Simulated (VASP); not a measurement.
# Cr (Im-3m) in VASP: single point with PBEsol

Aim: the single point of Cr with PBEsol.

All numbers are computed with VASP 6.6.1; they aren't measurements. Logs are shortened: lines on timing, memory, paths and dates and some standing lists are left out, and cuts for length are marked.

## Step 1: The cell of the first run

Symmetry: Im-3m, No. 229, cubic system. Conventional cell: a = 2.744 Å, b = 2.744 Å, c = 2.744 Å, α = 90.00°, β = 90.00°, γ = 90.00°. Within 3.1 Å of Cr (site symmetry m-3m) lie 14 Cr at 2.38 to 2.74 Å.

## Step 2: Single point, PBEsol

The input, INCAR:

```
SYSTEM = Cr
ALGO = Fast ; EDIFF = 1E-7
ENCUT = 520 ; GGA = PS
ISIF = 2 ; ISMEAR = 0
LASPH = .True. ; LCHARG = .False.
LREAL = .False. ; LWAVE = .False.
NBANDS = 19 ; NELM = 100
PREC = Accurate ; SIGMA = 0.1
```

The input, KPOINTS:

```
k-points
0
Gamma
  38 38 38
  0 0 0
```

The input, POSCAR:

```
Cr
1.0
    2.7442272980      0.0000000000      0.0000000000
    0.0000000000      2.7442272980      0.0000000000
    0.0000000000      0.0000000000      2.7442272980
Cr
2
Direct
    0.0000000000      0.0000000000      0.0000000000
    0.5000000000      0.5000000000      0.5000000000
```

Potentials or basis: VASP PAW PBE potentials, release 64 (Cr_pv).

The run is started by

```bash
cat potpaw_PBE.64/Cr_pv/POTCAR > POTCAR
mpirun -np 1 vasp_std > vasp.out
```

OUTCAR:

```text
SYSTEM = Cr
   EDIFF = 1E-7
   ENCUT = 520
   GGA = PS
   ISIF = 2
   ISMEAR = 0
   LASPH = .True.
   LREAL = .False.
   NELM = 100
   PREC = Accurate

 ion  position               nearest neighbor table
   1  0.000  0.000  0.000-   2 2.38   2 2.38   2 2.38   2 2.38   2 2.38   2 2.38   2 2.38   2 2.38

   2  0.500  0.500  0.500-   1 2.38   1 2.38   1 2.38   1 2.38   1 2.38   1 2.38   1 2.38   1 2.38

  LATTYP: Found a simple cubic cell.
 ALAT       =     2.7442272980

  Lattice vectors:

 A1 = (   2.7442272980,   0.0000000000,   0.0000000000)
 A2 = (   0.0000000000,   2.7442272980,   0.0000000000)
 A3 = (   0.0000000000,   0.0000000000,   2.7442272980)

Analysis of symmetry for initial positions (statically):
=====================================================================
 Subroutine PRICEL returns following result:

  LATTYP: Found a body centered cubic cell.
 ALAT       =     2.7442272980

  Lattice vectors:

 A1 = (   1.3721136490,   1.3721136490,  -1.3721136490)
 A2 = (  -1.3721136490,   1.3721136490,   1.3721136490)
 A3 = (   1.3721136490,  -1.3721136490,   1.3721136490)

   2 primitive cells build up your supercell.

 Routine SETGRP: Setting up the symmetry group for a
 simple cubic supercell.

 Subroutine GETGRP returns: Found 48 space group operations
 (whereof 48 operations were pure point group operations)
 out of a pool of 48 trial point group operations.

The static configuration has the point symmetry O_h .

Analysis of symmetry for dynamics (positions and initial velocities):
=====================================================================
 Subroutine PRICEL returns following result:

  LATTYP: Found a body centered cubic cell.
 ALAT       =     2.7442272980

  Lattice vectors:

 A1 = (   1.3721136490,   1.3721136490,  -1.3721136490)
 A2 = (  -1.3721136490,   1.3721136490,   1.3721136490)
 A3 = (   1.3721136490,  -1.3721136490,   1.3721136490)

   2 primitive cells build up your supercell.

 Routine SETGRP: Setting up the symmetry group for a
 simple cubic supercell.

 Subroutine GETGRP returns: Found 48 space group operations
 (whereof 48 operations were pure point group operations)
 out of a pool of 48 trial point group operations.

The dynamic configuration has the point symmetry O_h .

 Subroutine INISYM returns: Found 48 space group operations
 (whereof 48 operations are pure point group operations),
 and found     2 'primitive' translations

[... 82 lines left out ...]
 SYSTEM =  Cr
   PREC   = accura    normal or accurate (medium, high low for compatibility)
   ISTART =      0    job   : 0-new  1-cont  2-samecut
   ICHARG =      2    charge: 1-file 2-atom 10-const
   ISPIN  =      1    spin polarized calculation?
   LNONCOLLINEAR =      F non collinear calculations
   LSORBIT =      F    spin-orbit coupling
   LASPH  =      T    aspherical Exc in radial PAW
   ENCUT  =  520.0 eV  38.22 Ry    6.18 a.u.   5.10  5.10  5.10*2*pi/ulx,y,z
   NELM   =    100;   NELMIN=  2; NELMDL= -5     # of ELM steps
   EDIFF  = 0.1E-06   stopping-criterion for ELM
   LREAL  =      F    real-space projection
   EDIFFG = 0.1E-05   stopping-criterion for IOM
   NSW    =      0    number of steps for IOM
   IBRION =     -1    ionic relax: 0-MD 1-quasi-New 2-CG
   NFREE  =      0    steps in history (QN), initial steepest desc. (CG)
   ISIF   =      2    stress and relaxation
   ISYM   =      2    0-nonsym 1-usesym 2-fastsym
   POTIM  = 0.5000    time-step for ionic-motion
   TEBEG  =    0.0;   TEEND  =   0.0 temperature during run
   PSTRESS=    0.0 pullay stress
   NELECT =      24.0000    total number of electrons
   NUPDOWN=      -1.0000    fix difference up-down
   EMIN   =  10.00;   EMAX   =-10.00  energy-range for DOS
   EFERMI =   0.00;   METHOD = LEGACY
   ISMEAR =     0;   SIGMA  =   0.10  broadening in eV -4-tet -1-fermi 0-gaus
   EFERMI_NEDOS =   21; number of points for ismear=-14 and -15
   IALGO  =     68    algorithm
   IMIX   =      4    mixing-type and parameters
     AMIX     =   0.40;   BMIX     =  1.00
     AMIX_MAG =   1.60;   BMIX_MAG =  1.00
  volume/ion in A,a.u.               =      10.33        69.73
  Fermi-wavevector in a.u.,A,eV,Ry     =   1.720779  3.251801 40.287957  2.961081
  Thomas-Fermi vector in A             =   2.797155
   LORBIT       =      0    0 simple, 1 ext, 2 COOP (PROOUT), +10 PAW based schemes
   GGA     = PS    functional components
   LHFCALC =     F    Hartree Fock is set to
   AEXX    =    0.0000 exact exchange contribution
   IVDW    =     0    specifies the selected vdW correction
   LEPSILON=     F    determine dielectric tensor
   LRPA    =     F    only Hartree local field effects (RPA)
 non-spin polarized calculation
 RMM-DIIS sequential band-by-band and
 Gauss-broadening in eV      SIGMA  =   0.10
  energy-cutoff  :      520.00
  volume of cell :       20.67
 maximum number of plane-waves:       587
   NGX = 11   NGY = 11   NGZ = 11

 number of electron      23.9999966 magnetization

 Free energy of the ion-electron system (eV)
  ---------------------------------------------------
  ext. energy  EPLUGINS =         0.00000000
  ---------------------------------------------------
  free energy    TOTEN  =       -20.37453153 eV

  energy without entropy =      -20.36818652  energy(sigma->0) =      -20.37135903

 E-fermi :  12.5166     XC(G=0): -14.5011

 val. band max:       12.5146070612   @ k =   0.2368   0.1316   0.0000
 cond. band min:      12.5183355753   @ k =   0.1842   0.1579   0.1053
 fundamental gap:      0.0037285140
 Fermi energy:        12.5165949462

 k-point     1 :       0.0000    0.0000    0.0000
  band No.  band energies     occupation
      1     -30.8025      2.00000
      2     -30.8025      2.00000
      3     -30.8025      2.00000
      4     -29.9177      2.00000
      5     -29.9177      2.00000
      6     -29.9177      2.00000
[... 505 lines left out ...]
      6     -29.9343      2.00000
[... 11 lines left out ...]
     18      19.6567      0.00000
     19      23.0444      0.00000

 [... further k-points ...]
[... 5 lines left out ...]
  --------------------------------------------------------------------------------------
  -------------------------------------------------------------------------------------
  Total        3.1563859      3.1563859      3.1563859     -0.0000000      0.0000000      0.0000000
  in kB      244.7036422    244.7036422    244.7036422     -0.0000000      0.0000000      0.0000000
  external PRESSURE =     244.7036422 kB  Pullay stress =       0.0000000 kB

 VOLUME and BASIS-vectors are now :
 -----------------------------------------------------------------------------
  energy-cutoff  :      520.00
  volume of cell :       20.67
      direct lattice vectors                 reciprocal lattice vectors
     2.744227298  0.000000000  0.000000000     0.364401302  0.000000000  0.000000000
     0.000000000  2.744227298  0.000000000     0.000000000  0.364401302  0.000000000
     0.000000000  0.000000000  2.744227298     0.000000000  0.000000000  0.364401302

 POSITION                                       TOTAL-FORCE (eV/Angst)
 -----------------------------------------------------------------------------------
      0.00000      0.00000      0.00000        -0.000000     -0.000000     -0.000000
      1.37211      1.37211      1.37211         0.000000      0.000000      0.000000
 -----------------------------------------------------------------------------------
    total drift:                               -0.000000      0.000000      0.000000

  FREE ENERGIE OF THE ION-ELECTRON SYSTEM (eV)
  ---------------------------------------------------
  free  energy   TOTEN  =       -20.3745315338 eV

  energy  without entropy=      -20.3681865231  energy(sigma->0) =      -20.37135903
```

OSZICAR:

```text
N       E                     dE             d eps       ncg     rms          rms(c)
DAV:   1     0.237330241772E+03    0.23733E+03   -0.13749E+04 58600   0.159E+03
DAV:   2    -0.155958929718E+02   -0.25293E+03   -0.24707E+03 59326   0.443E+02
DAV:   3    -0.236416325760E+02   -0.80457E+01   -0.79545E+01 62263   0.945E+01
DAV:   4    -0.237566051888E+02   -0.11497E+00   -0.11476E+00 78311   0.104E+01
DAV:   5    -0.237584888655E+02   -0.18837E-02   -0.18817E-02 62704   0.129E+00    0.224E+01
RMM:   6    -0.204121400317E+02    0.33463E+01   -0.12707E+01 59456   0.369E+01    0.249E+00
RMM:   7    -0.203982153985E+02    0.13925E-01   -0.62666E-01 61641   0.586E+00    0.134E+00
RMM:   8    -0.203763822281E+02    0.21833E-01   -0.24989E-02 62839   0.195E+00    0.438E-01
RMM:   9    -0.203743700761E+02    0.20122E-02   -0.61639E-03 69486   0.764E-01    0.615E-02
RMM:  10    -0.203745011646E+02   -0.13109E-03   -0.14229E-03 85918   0.349E-01    0.601E-02
RMM:  11    -0.203745254138E+02   -0.24249E-04   -0.32635E-04 83770   0.167E-01    0.187E-02
RMM:  12    -0.203745257072E+02   -0.29340E-06   -0.11318E-04 85113   0.950E-02    0.751E-03
RMM:  13    -0.203745311664E+02   -0.54591E-05   -0.36464E-05 93826   0.519E-02    0.762E-03
RMM:  14    -0.203745313854E+02   -0.21902E-06   -0.61775E-06 86791   0.155E-02    0.271E-03
RMM:  15    -0.203745315579E+02   -0.17251E-06   -0.14616E-06 72108   0.706E-03    0.234E-03
RMM:  16    -0.203745315338E+02    0.24074E-07   -0.29759E-07 56213   0.321E-03
   1 F= -.20374532E+02 E0= -.20371359E+02  d E =-.634501E-02
```

stdout:

```text
POSCAR found type information on POSCAR Cr
 POSCAR found :  1 types and       2 ions
 scaLAPACK will be used
 -----------------------------------------------------------------------------
|                                                                             |
|                                                                             |
|     You enforced a specific xc type in the INCAR file but a different       |
|     I HOPE YOU KNOW WHAT YOU ARE DOING!                                     |
|                                                                             |
 -----------------------------------------------------------------------------

 LDA part: xc-table for (Slater+PW92), standard interpolation
 POSCAR, INCAR and KPOINTS ok, starting setup
 FFT: planning ... GRIDC
 FFT: planning ... GRID_SOFT
 FFT: planning ... GRID
 WAVECAR not read
 entering main loop
WARNING in EDDRMM: call to ZHEGV failed, returncode =   8  4     19
WARNING in EDDRMM: call to ZHEGV failed, returncode =   8  4     19
WARNING in EDDRMM: call to ZHEGV failed, returncode =   8  4     19
WARNING in EDDRMM: call to ZHEGV failed, returncode =   6  3     19
WARNING in EDDRMM: call to ZHEGV failed, returncode =   6  3     19
WARNING in EDDRMM: call to ZHEGV failed, returncode =   8  4     19
WARNING in EDDRMM: call to ZHEGV failed, returncode =   6  3     19
WARNING in EDDRMM: call to ZHEGV failed, returncode =   8  4     19
WARNING in EDDRMM: call to ZHEGV failed, returncode =   6  3     18
 num prob WARNING in EDDRMM: call to ZHEGV failed, returncode =   6  3     19
WARNING in EDDRMM: call to ZHEGV failed, returncode =   6  3     19
 num prob RMM:  16    -0.203745315338E+02    0.24074E-07   -0.29759E-07 56213   0.321E-03
```

Wall time 10 min (1 thread of Oxide Virtual Turin-like, shared host); peak memory 0.51 GiB.

Results:

| Item | Value |
| --- | --- |
| Free energy | -20.3745 eV |
| Pressure | 24.5 GPa |
| Band gap on the k mesh | zero (band 12 reaches 13.82 eV, above the bottom of band 13 at 12.00 eV) |

Levels at points of the mesh, in eV from the Fermi level:
| k point | band 9 | band 10 | band 11 | band 12 | band 13 | band 14 | band 15 | band 16 |
| --- | --- | --- | --- | --- | --- | --- | --- | --- |
| (0.00, 0.00, 0.00) | -5.12 | -1.09 | -1.09 | -1.09 | 1.25 | 1.25 | 2.86 | 2.86 |
| (0.50, 0.00, 0.00) | -2.25 | -2.25 | -0.49 | -0.49 | -0.49 | -0.49 | 0.76 | 0.76 |
| (0.50, 0.50, 0.00) | -2.91 | -2.91 | 1.30 | 1.30 | 1.42 | 1.42 | 1.68 | 1.68 |
| (0.50, 0.50, 0.50) | -2.64 | -2.64 | -2.64 | -2.64 | 1.75 | 1.75 | 1.75 | 1.75 |

Caveat: the PAW data sets were made with another functional, which shifts forces and pressure a little; the run has no spin polarisation. Spin polarisation is off, so any magnetic state and its effect on volume and gap are missing.
